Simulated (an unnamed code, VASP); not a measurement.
# One calculation of TiAl3, two programs

File INCAR:

```
  PREC = Accurate
  ENCUT = 520
  EDIFF = 1E-7
  ISMEAR = 0
  SIGMA = 0.15
  LREAL = False
  LASPH = True
  NELM = 80
  ALGO = Fast
  ISIF = 2
  LWAVE = False
  LCHARG = True
  GGA = PE
  LELF = True
  LVHAR = True
  NBANDS = 18
```

File KPOINTS:

```
regular mesh
0
Gamma
  14 14 14
```

File POSCAR:

```
TiAl3
1.0
   -1.9225789803      1.9225789803      4.3111351100
    1.9225789803     -1.9225789803      4.3111351100
    1.9225789803      1.9225789803     -4.3111351100
Ti Al
1 3
Direct
    0.0060467121     -0.0046160205     -0.0106627326
    0.4888660414      0.4782907846     -0.0105752567
    0.7502033495      0.2649491676      0.5147458181
    0.2502033495      0.7649491676      0.5147458181
```

Input for the unnamed code:

```yaml
crystal:
  lattice:
    - [-1.9225789803, 1.9225789803, 4.31113511]
    - [1.9225789803, -1.9225789803, 4.31113511]
    - [1.9225789803, 1.9225789803, -4.31113511]
  atoms:
    - { symbol: Ti, position: [0.0060467121, -0.0046160205, -0.0106627326] }
    - { symbol: Al, position: [0.4888660414, 0.4782907846, -0.0105752567] }
    - { symbol: Al, position: [0.7502033495, 0.2649491676, 0.5147458181] }
    - { symbol: Al, position: [0.2502033495, 0.7649491676, 0.5147458181] }
basis:
  ecutwfc: 520.0
kpoints:
  mp_grid: { grid: [14, 14, 14] }
hamiltonian:
  xc: pbe
  pseudopotentials: { kind: paw, paw: { folder: soft_1 } }
scf:
  occupations: { method: gaussian, width: 0.15 }
output:
  forces: true
  stress: true
  eigenvalues: true
```

Change from the starting cell: mode 4 frozen in at -0.096 Å and mode 5 at -0.057 Å (largest displacements).

Alike in both runs: task single point; functional PBE; k mesh 14 × 14 × 14; occupations gaussian, width 0.15 eV; no spin polarisation.

```csv
,VASP,unnamed code
version,VASP 6.6.1,unnamed code
potentials or method,"VASP PAW PBE potentials, release 64 (Ti_sv, Al)","scalar-relativistic, plane waves, PAW"
plane-wave cutoff (eV),520,520
valence electrons in the cell,21,21
```

|  | VASP | unnamed code | unnamed code less VASP |
| --- | --- | --- | --- |
| gap on the k mesh at the Fermi level (eV) | none | none | - |
| pressure (GPa) | 0.4 | 0.4 | -0.01 |
| traceless stress, the component that is largest in VASP (GPa) | -0.19 | -0.19 | 0.000 |
| rms of the force components (eV/Å) | 0.224 | 0.224 | -0.0002 |

Atom by atom the forces differ by 0.000 eV/Å (rms over components). A gap of «none» marks a metal or a gap that the smearing closes.

Run times:

- unnamed code: 97 s of wall time on 2 threads of an Arm Neoverse N1, started by `dft run input.yaml --threads 2 --pin off --max-ram 4096MiB --backend cpu --events-out ev --progress --plain --runs-dir out`.

Each run was timed once on a host shared with other jobs, which can slow it. A run may also have computed things that aren't shown. The unnamed code was a development build.
